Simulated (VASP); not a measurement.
Input of a VASP 6.6.1 run:

INCAR

```
ALGO = Normal
EDIFF = 1E-6
ENCUT = 520
GGA = PE
ISIF = 2
ISMEAR = 0
LASPH = True
LCHARG = False
LREAL = False
LWAVE = False
NBANDS = 46
NELM = 80
PREC = Accurate
SIGMA = 0.02
```

The input KPOINTS:

```
k-points
0
Gamma
  6 6 2
```

Contents of POSCAR:

```
Zn3CdTe4
1.0
    4.3848064285      0.0000000000      0.0000000000
   -2.1924032143      3.7973537578      0.0000000000
    0.0000000000      0.0000000000     14.5165070556
Zn Cd Te
3 1 4
Direct
    0.3333333333      0.6666666667      0.5001399946
    0.6666666667      0.3333333333      0.2572976091
    0.6666666667      0.3333333333      0.7422407340
    0.3333333333      0.6666666667      0.0040233229
    0.3333333333      0.6666666667      0.1979830476
    0.3333333333      0.6666666667      0.6832163132
    0.6666666667      0.3333333333      0.4404464529
    0.6666666667      0.3333333333      0.9246525256
```

Potentials or basis: VASP PAW PBE potentials, release 64 (Zn, Cd, Te).

Launch:

```sh
$ cat potpaw_PBE.64/Zn/POTCAR potpaw_PBE.64/Cd/POTCAR potpaw_PBE.64/Te/POTCAR > POTCAR
$ mpirun -np 1 vasp_std > vasp.out
```

Estimate the largest force.

0.010 eV/Å.

Estimate the band gap on the k mesh.

0.87 eV.

What does it give for the pressure?

1.4 GPa.

Forces in eV/Å, atoms in the order of the input:
```
Zn   0.000  0.000 -0.001
Zn   0.000  0.000  0.000
Zn   0.000  0.000 -0.002
Cd   0.000  0.000  0.005
Te   0.000  0.000  0.009
Te   0.000  0.000 -0.001
Te   0.000  0.000  0.000
Te   0.000  0.000 -0.010
```

Caveat: spin-orbit coupling is left out, which moves the levels of the heavy elements. A k mesh can miss the band edges.

Cost: the PBE single point behind this (8 atoms in its input) took 2.8 min on one MPI rank of Intel Xeon 8481C. The host was shared with other jobs.
